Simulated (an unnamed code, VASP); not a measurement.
## In2Sb in VASP and in the unnamed code

The input POSCAR:

```
In2Sb
1.0
    5.2461164848      0.0000000000      0.0000000000
   -2.6230582424      4.5432701471      0.0000000000
    0.0000000000      0.0000000000      6.8702771397
In Sb
4 2
Direct
    0.6666666667      0.3333333333      0.2500000000
    0.3333333333      0.6666666667      0.7500000000
    0.0000000000      0.0000000000      0.5000000000
    0.0000000000      0.0000000000      0.0000000000
    0.6666666667      0.3333333333      0.7500000000
    0.3333333333      0.6666666667      0.2500000000
```

INCAR.step1

```
  PREC = Accurate
  ENCUT = 520
  ISMEAR = 0
  SIGMA = 0.15
  LREAL = F
  LASPH = T
  NELM = 80
  NBANDS = 40
  GGA = PE
  ALGO = Normal
  EDIFF = 1E-4
  LWAVE = T
  LCHARG = F
```

INCAR.step2

```
  PREC = Accurate
  ENCUT = 520
  EDIFF = 1E-6
  ISMEAR = 0
  SIGMA = 0.15
  LREAL = F
  LASPH = T
  NELM = 80
  ALGO = Normal
  ISIF = 2
  LWAVE = F
  LCHARG = T
  METAGGA = R2SCAN
  LMIXTAU = T
  LELF = T
  LVHAR = T
  NBANDS = 40
  ISTART = 1
```

File KPOINTS:

```
regular mesh
0
Gamma
  12 12 8
```

Input for the unnamed code:

```yaml
crystal:
  lattice:
    - [5.2461164848, 0.0, 0.0]
    - [-2.6230582424, 4.5432701471, 0.0]
    - [0.0, 0.0, 6.8702771397]
  atoms:
    - { symbol: In, position: [0.6666666667, 0.3333333333, 0.25] }
    - { symbol: In, position: [0.3333333333, 0.6666666667, 0.75] }
    - { symbol: In, position: [0.0, 0.0, 0.5] }
    - { symbol: In, position: [0.0, 0.0, 0.0] }
    - { symbol: Sb, position: [0.6666666667, 0.3333333333, 0.75] }
    - { symbol: Sb, position: [0.3333333333, 0.6666666667, 0.25] }
basis:
  ecutwfc: 500
kpoints:
  mp_grid: { grid: [12, 12, 8] }
hamiltonian:
  xc: r2scan
scf:
  occupations: { method: gaussian, width: 0.15 }
output:
  forces: true
  stress: true
  eigenvalues: true
  write_density: true
  write_potential: true
  elf: true
  volumetric_format: npy
```

Alike in both runs: task single point; functional r2SCAN; k mesh 12 × 12 × 8; occupations gaussian, width 0.15 eV; no spin polarisation.

|  | VASP | unnamed code |
| --- | --- | --- |
| version | VASP 6.6.1 | unnamed code |
| potentials or method | VASP PAW PBE potentials, release 64 (In_d, Sb) | scalar-relativistic, plane waves, PAW |
| plane-wave cutoff (eV) | 520 | 500 |
| valence electrons in the cell | 62 | 82 |

```csv
,VASP,unnamed code,unnamed code less VASP
gap on the k mesh at the Fermi level (eV),none,none,-
pressure (GPa),0.8,0.9,+0.03
"traceless stress, the component that is largest in VASP (GPa)",-2.38,-2.35,+0.021
```

VASP's potentials were made for PBE, not for r2SCAN. A gap of «none» marks a metal or a gap that the smearing closes. VASP's potentials hold 62 valence electrons a cell and the unnamed code's 82, so a difference there can come from the potentials and not from the codes.

Neither program's run includes spin-orbit coupling.

Run times:

- unnamed code: 130 s of wall time on 1 thread of an Arm Neoverse V1, started by `dft run input.yaml --threads 1 --pin off --max-ram 2560MiB --backend cpu --events-out ev --progress --plain --runs-dir out`.

Each run was timed once on a host shared with other jobs, which can slow it. A time includes anything else that the run computed. The unnamed code was a development build. These times show the scale of the cost.
